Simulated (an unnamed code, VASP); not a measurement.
# One calculation of Na, two programs

```xyz
1
Lattice="0.0000 2.6239 2.6239 2.6239 0.0000 2.6239 2.6239 2.6239 0.0000" Properties=species:S:1:pos:R:3 pbc="T T T"
Na    0.0000    0.0000    0.0000
```

Alike in both runs: functional PBEsol; k mesh 14 × 14 × 14; occupations gaussian, width 0.1 eV; no spin polarisation.

The unnamed code relaxed the structure, and its values are those at the end. VASP's run is a single point on that final structure, the one shown.

|  | VASP | unnamed code |
| --- | --- | --- |
| version | VASP 6.6.1 | unnamed code |
| potentials or method | VASP PAW PBE potentials, release 64 (Na_pv) | scalar-relativistic, plane waves, PAW |
| plane-wave cutoff (eV) | 520 | 420 |
| valence electrons in the cell | 7 | 9 |

```tsv
	VASP	unnamed code	unnamed code less VASP
gap on the k mesh at the Fermi level (eV)	none	none	-
pressure (GPa)	0.0	0.0	+0.02
```

VASP's potentials were made for PBE, not for PBEsol. A gap of «none» marks a metal or a gap that the smearing closes. VASP's potentials hold 7 valence electrons a cell and the unnamed code's 9, so a difference there can come from the potentials and not from the codes.
